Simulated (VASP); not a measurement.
# HfGe (P4/mmm) in VASP: settings compared

Aim: see how the results for HfGe move with the level of theory and the settings. Levels: HSE06, r2SCAN0. Tasks: single point.

All numbers are computed with VASP 6.6.1; they aren't measurements. Logs are shortened: lines on timing, memory, paths and dates and some standing lists are left out, and cuts for length are marked.

**1. The cell of the first run**

It takes space group P4/mmm (No. 123, tetragonal). The conventional cell has a = 3.220 Å, b = 3.220 Å, c = 4.108 Å, α = 90.00°, β = 90.00°, γ = 90.00°. Hf (site symmetry 4/mmm) has 4 Ge at 2.28 Å within 3.0 Å. Ge (site symmetry 4/mmm) has 4 Hf at 2.28 Å within 3.0 Å.

**2. Single point, HSE06**

Input file POSCAR:

```
HfGe
1.0
    3.2196660000      0.0000000000      0.0000000000
    0.0000000000      3.2196660000      0.0000000000
    0.0000000000      0.0000000000      4.1084277000
Hf Ge
1 1
Direct
    0.5000000000      0.5000000000      0.0000000000
    0.0000000000      0.0000000000      0.0000000000
```

Input file INCAR.step1:

```
SYSTEM = HfGe
PREC = Accurate ; ENCUT = 520
EDIFF = 1E-5 ; ISMEAR = -1
SIGMA = 0.05 ; LREAL = .False.
LASPH = .True. ; NELM = 80
ALGO = Normal ; ISIF = 2
LWAVE = .True. ; LCHARG = .False.
GGA = PE ; NBANDS = 19
```

Input file INCAR.step2:

```
SYSTEM = HfGe
PREC = Accurate ; ENCUT = 520
EDIFF = 1E-7 ; ISMEAR = -1
SIGMA = 0.05 ; LREAL = .False.
LASPH = .True. ; NELM = 80
ALGO = Normal ; ISIF = 2
LWAVE = .False. ; LCHARG = .False.
GGA = PE ; LHFCALC = .True.
HFSCREEN = 0.2079 ; PRECFOCK = Normal
ISTART = 1 ; NBANDS = 19
```

Input file KPOINTS:

```
Automatic mesh
0
Gamma
  4 4 4
  0 0 0
```

Potentials or basis: VASP PAW PBE potentials, release 64 (Hf_pv, Ge_d).

On the command line:

```console
cat potpaw_PBE.64/Hf_pv/POTCAR potpaw_PBE.64/Ge_d/POTCAR > POTCAR
cp INCAR.step1 INCAR
mpirun -np 1 vasp_std > vasp.out
cp INCAR.step2 INCAR
mpirun -np 1 vasp_std > vasp.out
```

OUTCAR:

```text
SYSTEM = HfGe
   PREC = Accurate
   ENCUT = 520
   EDIFF = 1E-7
   ISMEAR = -1
   LREAL = .False.
   LASPH = .True.
   NELM = 80
   ISIF = 2
   GGA = PE
   LHFCALC = .True.
   HFSCREEN = 0.2079
   PRECFOCK = Normal
   ISTART = 1

 ion  position               nearest neighbor table
   1  0.500  0.500  0.000-   2 2.28   2 2.28   2 2.28   2 2.28
   2  0.000  0.000  0.000-   1 2.28   1 2.28   1 2.28   1 2.28

  LATTYP: Found a simple tetragonal cell.
 ALAT       =     3.2196660000
 C/A-ratio  =     1.2760415832

  Lattice vectors:

 A1 = (   3.2196660000,   0.0000000000,   0.0000000000)
 A2 = (   0.0000000000,   3.2196660000,   0.0000000000)
 A3 = (   0.0000000000,   0.0000000000,   4.1084277000)

Analysis of symmetry for initial positions (statically):
=====================================================================
 Subroutine PRICEL returns:
 Original cell was already a primitive cell.

 Routine SETGRP: Setting up the symmetry group for a
 simple tetragonal supercell.

 Subroutine GETGRP returns: Found 16 space group operations
 (whereof 16 operations were pure point group operations)
 out of a pool of 16 trial point group operations.

The static configuration has the point symmetry D_4h.

Analysis of symmetry for dynamics (positions and initial velocities):
=====================================================================
 Subroutine PRICEL returns:
 Original cell was already a primitive cell.

 Routine SETGRP: Setting up the symmetry group for a
 simple tetragonal supercell.

 Subroutine GETGRP returns: Found 16 space group operations
 (whereof 16 operations were pure point group operations)
 out of a pool of 16 trial point group operations.

The dynamic configuration has the point symmetry D_4h.

 Subroutine INISYM returns: Found 16 space group operations
 (whereof 16 operations are pure point group operations),
 and found     1 'primitive' translations

----------------------------------------------------------------------------------------

                                     Primitive cell

  volume of cell :      42.5890

  direct lattice vectors                    reciprocal lattice vectors
     3.219666000  0.000000000  0.000000000     0.310591223  0.000000000  0.000000000
     0.000000000  3.219666000  0.000000000     0.000000000  0.310591223  0.000000000
     0.000000000  0.000000000  4.108427700     0.000000000  0.000000000  0.243402117

  length of vectors
     3.219666000  3.219666000  4.108427700     0.310591223  0.310591223  0.243402117

  position of ions in fractional coordinates (direct lattice)
     0.500000000  0.500000000  0.000000000
     0.000000000  0.000000000  0.000000000

  ion indices of the primitive-cell ions
   primitive index   ion index
                 1           1
                 2           2

----------------------------------------------------------------------------------------

 KPOINTS: Automatic mesh

Automatic generation of k-mesh.
 Grid dimensions read from file:
 generate k-points for:    4    4    4

 Generating k-lattice:

  Cartesian coordinates                     Fractional coordinates (reciprocal lattice)
     0.077647806  0.000000000  0.000000000     0.250000000  0.000000000  0.000000000
     0.000000000  0.077647806  0.000000000     0.000000000  0.250000000  0.000000000
     0.000000000  0.000000000  0.060850529     0.000000000  0.000000000  0.250000000

  Length of vectors
     0.077647806  0.077647806  0.060850529

  Shift w.r.t. Gamma in fractional coordinates (k-lattice)
     0.000000000  0.000000000  0.000000000

 Subroutine IBZKPT returns following result:
 ===========================================

 Found     18 irreducible k-points:

 Following reciprocal coordinates:
            Coordinates               Weight
  0.000000  0.000000  0.000000      1.000000
  0.250000  0.000000  0.000000      4.000000
  0.500000  0.000000  0.000000      2.000000
  0.250000  0.250000  0.000000      4.000000
  0.500000  0.250000  0.000000      4.000000
  0.500000  0.500000  0.000000      1.000000
[... 10 lines left out ...]
  0.500000  0.250000  0.500000      4.000000
  0.500000  0.500000  0.500000      1.000000
   k-points           NKPTS =     18   k-points in BZ     NKDIM =     64   number of bands    NBANDS=     19
   number of dos      NEDOS =    301   number of ions     NIONS =      2
   total plane-waves  NPLWV =  18432
   dimension x,y,z NGX =    24 NGY =   24 NGZ =   32
   dimension x,y,z NGXF=    48 NGYF=   48 NGZF=   64
   ions per type =               1   1
   NGX,Y,Z   is equivalent  to a cutoff of  12.39, 12.39, 12.95 a.u.
   NGXF,Y,Z  is equivalent  to a cutoff of  24.78, 24.78, 25.90 a.u.
 SYSTEM =  HfGe
   PREC   = accura    normal or accurate (medium, high low for compatibility)
   ISTART =      1    job   : 0-new  1-cont  2-samecut
   ICHARG =      0    charge: 1-file 2-atom 10-const
   ISPIN  =      1    spin polarized calculation?
   LNONCOLLINEAR =      F non collinear calculations
   LSORBIT =      F    spin-orbit coupling
   LASPH  =      T    aspherical Exc in radial PAW
   ENCUT  =  520.0 eV  38.22 Ry    6.18 a.u.   5.99  5.99  7.64*2*pi/ulx,y,z
   NELM   =     80;   NELMIN=  2; NELMDL=  0     # of ELM steps
   EDIFF  = 0.1E-06   stopping-criterion for ELM
   LREAL  =      F    real-space projection
   EDIFFG = 0.1E-05   stopping-criterion for IOM
   NSW    =      0    number of steps for IOM
   IBRION =     -1    ionic relax: 0-MD 1-quasi-New 2-CG
   NFREE  =      0    steps in history (QN), initial steepest desc. (CG)
   ISIF   =      2    stress and relaxation
   ISYM   =      3    0-nonsym 1-usesym 2-fastsym
   POTIM  = 0.5000    time-step for ionic-motion
   TEBEG  =    0.0;   TEEND  =   0.0 temperature during run
   PSTRESS=    0.0 pullay stress
   NELECT =      24.0000    total number of electrons
   NUPDOWN=      -1.0000    fix difference up-down
   EMIN   =  10.00;   EMAX   =-10.00  energy-range for DOS
   EFERMI =   0.00;   METHOD = LEGACY
   ISMEAR =    -1;   SIGMA  =   0.05  broadening in eV -4-tet -1-fermi 0-gaus
   EFERMI_NEDOS =   21; number of points for ismear=-14 and -15
   IALGO  =     38    algorithm
   IMIX   =      1    mixing-type and parameters
     AMIX     =   0.40;   BMIX     =  1.00
     AMIX_MAG =   1.60;   BMIX_MAG =  1.00
  volume/ion in A,a.u.               =      21.29       143.70
  Fermi-wavevector in a.u.,A,eV,Ry     =   1.352216  2.555318 24.878100  1.828489
  Thomas-Fermi vector in A             =   2.479573
   LORBIT       =      0    0 simple, 1 ext, 2 COOP (PROOUT), +10 PAW based schemes
   GGA     = PE    functional components
   LHFCALC =     T    Hartree Fock is set to
   PRECFOCK=normal    Normal, Fast or Accurate (Low or Medium for compatibility)
   ENCUT4O =  -1.0   cutoff for four orbital integrals eV
   NKREDX  =     1    reduce k-point grid by
   NKREDY  =     1    reduce k-point grid by
   NKREDZ  =     1    reduce k-point grid by
   AEXX    =    0.2500 exact exchange contribution
   HFSCREEN=    0.2079 screening length (either q_TF or 0.3 A-1)
   HFSCREENC=   0.2079 screening length for correlation (either q_TF or 0.3 A-1)
   ENCUTFOCK=  -1.0 apply spherical cutoff to Coloumb kernel
   IVDW    =     0    specifies the selected vdW correction
   LEPSILON=     F    determine dielectric tensor
   LRPA    =     F    only Hartree local field effects (RPA)
 non-spin polarized calculation
  energy-cutoff  :      520.00
  volume of cell :       42.59
 maximum number of plane-waves:      1171
 NGX is ok and might be reduce to    24

 number of electron      23.9999991 magnetization

 Free energy of the ion-electron system (eV)
  ---------------------------------------------------
  ext. energy  EPLUGINS =         0.00000000
  ---------------------------------------------------
  free energy    TOTEN  =       -12.81500325 eV

  energy without entropy =      -12.81120154  energy(sigma->0) =      -12.81310239

 E-fermi :   4.5457     XC(G=0):  -8.6394

 val. band max:        4.3047231143   @ k =   0.0000   0.0000   0.0000
 cond. band min:       4.5995770357   @ k =   0.2500   0.2500   0.0000
 fundamental gap:      0.2948539214
 Fermi energy:         4.5456730808

 k-point     1 :       0.0000    0.0000    0.0000
  band No.  band energies     occupation
      1     -27.9976      2.00000
      2     -27.5710      2.00000
      3     -27.5710      2.00000
      4     -22.2573      2.00000
      5     -22.1834      2.00000
      6     -22.1309      2.00000
[... 11 lines left out ...]
     18      14.5462      0.00000
     19      16.8506      0.00000

 k-point     2 :       0.2500    0.0000    0.0000
  band No.  band energies     occupation
      1     -27.9750      2.00000
      2     -27.9479      2.00000
      3     -27.6533      2.00000
      4     -22.1314      2.00000
      5     -22.0687      2.00000
      6     -22.0634      2.00000
[... 11 lines left out ...]
     18      14.8677      0.00000
     19      17.1765      0.00000

 k-point     3 :       0.5000    0.0000    0.0000
  band No.  band energies     occupation
      1     -28.2947      2.00000
      2     -27.9517      2.00000
      3     -27.7317      2.00000
      4     -22.0853      2.00000
      5     -22.0662      2.00000
      6     -22.0553      2.00000
[... 11 lines left out ...]
     18      14.4792      0.00000
     19      14.9939      0.00000

 k-point     4 :       0.2500    0.2500    0.0000
  band No.  band energies     occupation
      1     -28.0092      2.00000
      2     -27.9472      2.00000
      3     -27.8338      2.00000
      4     -22.1640      2.00000
      5     -22.0925      2.00000
      6     -22.0828      2.00000
[... 275 lines left out ...]
     18      13.2456      0.00000
     19      16.9250      0.00000

 k-point    17 :       0.5000    0.2500    0.5000
  band No.  band energies     occupation
      1     -28.1798      2.00000
      2     -27.9451      2.00000
      3     -27.8962      2.00000
      4     -22.0814      2.00000
      5     -22.0758      2.00000
      6     -22.0754      2.00000
[... 11 lines left out ...]
     18      16.0231      0.00000
     19      16.1330      0.00000

 k-point    18 :       0.5000    0.5000    0.5000
  band No.  band energies     occupation
      1     -28.0630      2.00000
      2     -28.0630      2.00000
      3     -27.9073      2.00000
      4     -22.2030      2.00000
      5     -22.1115      2.00000
      6     -22.0960      2.00000
[... 11 lines left out ...]
     18      12.4941      0.00000
     19      15.9837      0.00000

------------------------ aborting loop because EDIFF is reached ----------------------------------------

  FORCE on cell =-STRESS in cart. coord.  units (eV):
  Direction    XX          YY          ZZ          XY          YZ          ZX
  --------------------------------------------------------------------------------------
  -------------------------------------------------------------------------------------
  Total       24.3647201     24.3647201      0.2528967      0.0000000     -0.0000000      0.0000000
  in kB      916.5891608    916.5891608      9.5138515      0.0000000     -0.0000000      0.0000000
  external PRESSURE =     614.2307244 kB  Pullay stress =       0.0000000 kB

 VOLUME and BASIS-vectors are now :
 -----------------------------------------------------------------------------
  energy-cutoff  :      520.00
  volume of cell :       42.59
      direct lattice vectors                 reciprocal lattice vectors
     3.219666000  0.000000000  0.000000000     0.310591223  0.000000000  0.000000000
     0.000000000  3.219666000  0.000000000     0.000000000  0.310591223  0.000000000
     0.000000000  0.000000000  4.108427700     0.000000000  0.000000000  0.243402117

 POSITION                                       TOTAL-FORCE (eV/Angst)
 -----------------------------------------------------------------------------------
      1.60983      1.60983      0.00000         0.000000      0.000000      0.000000
      0.00000      0.00000      0.00000         0.000000      0.000000      0.000000
 -----------------------------------------------------------------------------------
    total drift:                               -0.000000      0.000001      0.000002

  FREE ENERGIE OF THE ION-ELECTRON SYSTEM (eV)
  ---------------------------------------------------
  free  energy   TOTEN  =       -12.8150032511 eV

  energy  without entropy=      -12.8112015358  energy(sigma->0) =      -12.81310239
```

Run time: 18 min. Hardware: 1 thread of Intel Xeon Platinum 8259CL at 2.50GHz (Skylake/Cascade Lake), shared host; peak memory 0.28 GiB.

What came out:

```yaml
Free_energy: -12.8150 eV
Pressure: 61.4 GPa
Band_gap_on_the_k_mesh: zero (bands 12 and 13 overlap by 4.14 eV)
```

Caveat: the k points lie up to 0.49 Å⁻¹ apart, too coarse for converged energies and pressures of a metal; the PAW data sets were made with another functional, which shifts forces and pressure a little; spin-orbit coupling is left out, which moves the levels of the heavy elements.

**3. Single point, r2SCAN0**

POSCAR is that of step 2.

Input file INCAR.step1:

```
SYSTEM = HfGe
PREC = Accurate ; ENCUT = 520
EDIFF = 1E-5 ; ISMEAR = -1
SIGMA = 0.05 ; LREAL = .FALSE.
LASPH = .TRUE. ; NELM = 100
ALGO = Normal ; ISIF = 2
LWAVE = .TRUE. ; LCHARG = .FALSE.
GGA = PE ; NBANDS = 19
```

Input file INCAR.step2:

```
SYSTEM = HfGe
PREC = Accurate ; ENCUT = 520
EDIFF = 1E-6 ; ISMEAR = -1
SIGMA = 0.05 ; LREAL = .FALSE.
LASPH = .TRUE. ; NELM = 100
ALGO = Normal ; ISIF = 2
LWAVE = .FALSE. ; LCHARG = .FALSE.
METAGGA = R2SCAN ; LHFCALC = .TRUE.
AEXX = 0.25 ; LMIXTAU = .TRUE.
PRECFOCK = Normal ; ISTART = 1
NBANDS = 19
```

Input file KPOINTS:

```
regular mesh
0
G
  4 4 4
  0 0 0
```

Potentials or basis: VASP PAW PBE potentials, release 64 (Hf_pv, Ge_d).

On the command line:

```console
cat potpaw_PBE.64/Hf_pv/POTCAR potpaw_PBE.64/Ge_d/POTCAR > POTCAR
cp INCAR.step1 INCAR
mpirun -np 1 vasp_std > vasp.out
cp INCAR.step2 INCAR
mpirun -np 1 vasp_std > vasp.out
```

Wall time 22 min (1 thread of Intel Xeon Platinum 8259CL at 2.50GHz (Skylake/Cascade Lake), shared host); peak memory 0.18 GiB.

The run converged. Its results:

| Property | Result |
| --- | --- |
| Free energy | -48.6593 eV |
| Pressure | 60.4 GPa |
| Band gap on the k mesh | zero (bands 12 and 13 overlap by 4.86 eV) |

Stress tensor (GPa, compression positive):
```
89.96  0.00  0.00
 0.00 89.96  0.00
 0.00  0.00  1.23
```

Levels at points of the mesh, in eV from the Fermi level:
```csv
k point,band 8,band 9,band 10,band 11,band 12,band 13,band 14,band 15,band 16,band 17
"(0.00, 0.00, 0.00)",-27.83,-13.35,-2.65,-2.07,-1.02,3.82,4.45,4.45,4.61,4.61
"(0.50, 0.00, 0.00)",-27.61,-8.72,-7.39,-3.37,-3.08,0.49,5.02,6.25,6.72,7.99
"(0.50, 0.50, 0.00)",-27.83,-10.93,-1.85,-1.85,1.24,1.24,1.79,3.09,7.63,7.75
"(0.00, 0.00, 0.50)",-27.83,-12.89,-4.94,-2.51,3.64,3.81,3.81,3.84,5.03,5.03
"(0.50, 0.00, 0.50)",-27.61,-8.13,-7.00,-5.00,-3.29,2.08,4.42,4.55,6.87,8.33
"(0.50, 0.50, 0.50)",-27.83,-10.69,-1.06,-1.06,-0.92,-0.92,0.73,5.09,6.62,7.77
```

Caveat: the k points lie up to 0.49 Å⁻¹ apart, too coarse for converged energies and pressures of a metal; the PAW data sets were made with another functional, which shifts forces and pressure a little; spin-orbit coupling is left out, which moves the levels of the heavy elements.

The gap in the log of VASP goes by the Fermi energy; the results here count the filled bands.